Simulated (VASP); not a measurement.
## MoSe2: single point with PBE+D3(BJ)

MoSe2, a slab with vacuum:

```xyz
12
Lattice="6.6400 0.0000 0.0000 -3.3200 5.7504 0.0000 0.0000 0.0000 15.1500" Properties=species:S:1:pos:R:3 pbc="T T T"
Mo   -0.0634    0.1696    2.5411
Mo   -1.6436    2.9263    2.5269
Mo    3.3288   -0.1425    2.4532
Mo    1.6608    2.7427    2.6985
Se    1.8821    0.7509    4.2950
Se    1.6191    0.9571    0.9536
Se   -0.0055    3.6846    4.1328
Se   -0.0172    3.6519    0.9712
Se    5.0404    1.1508    4.1449
Se    4.8013    1.0598    0.8589
Se    3.3525    4.0303    4.1854
Se    3.2926    3.9485    1.1558
```

```json
{"Program": "VASP 6.6.1", "Task": "single point", "Functional": "PBE", "Dispersion": "D3(BJ)", "Potentials or basis": "VASP PAW PBE potentials, release 64 (Mo_sv, Se)", "Cutoff": "400 eV", "k mesh": "2 × 2 × 1", "Occupations": "fermi-dirac, width 0.02 eV", "Spin": "no spin polarisation", "Dipole correction": "no", "Further INCAR settings": "ALGO = Normal; EDIFF = 1e-06; NBANDS = 64; NELMDL = -8"}
```

```
Largest force              : 3.054 eV/Å
Band gap on the k mesh     : 1.48 eV (least direct gap 1.53 eV)
Dispersion energy per atom : -0.346 eV
```

Forces on the atoms (eV/Å):
```
Mo   0.869 -0.478  1.113
Mo  -1.768 -0.322  1.004
Mo   0.228  1.332  1.880
Mo   1.200  0.709 -0.938
Se  -1.097  0.759 -0.447
Se   0.560 -0.050 -1.106
Se   0.366  1.213  2.105
Se   1.534  0.458 -2.085
Se  -1.344 -1.556  1.187
Se   0.975 -0.533 -0.659
Se  -0.410 -0.894  0.717
Se  -1.112 -0.639 -2.772
```

Levels at points of the mesh, in eV from the valence-band top:
```csv
k point,band 50,band 51,band 52,band 53,band 54,band 55
"(0.00, 0.00, 0.00)",-0.57,-0.44,0.00,1.53,1.71,1.78
"(0.50, 0.00, 0.00)",-0.64,-0.57,-0.22,1.53,1.65,1.75
"(0.00, 0.50, 0.00)",-0.68,-0.46,-0.33,1.48,1.65,1.74
"(0.50, 0.50, 0.00)",-0.66,-0.45,-0.28,1.49,1.75,1.83
```

Wall time 9.4 min on 1 thread of Intel Xeon 8259CL (shared host), peak memory 0.53 GiB.

Caveat: the k points lie up to 0.55 Å⁻¹ apart; the atoms stand as in a frame of molecular dynamics.
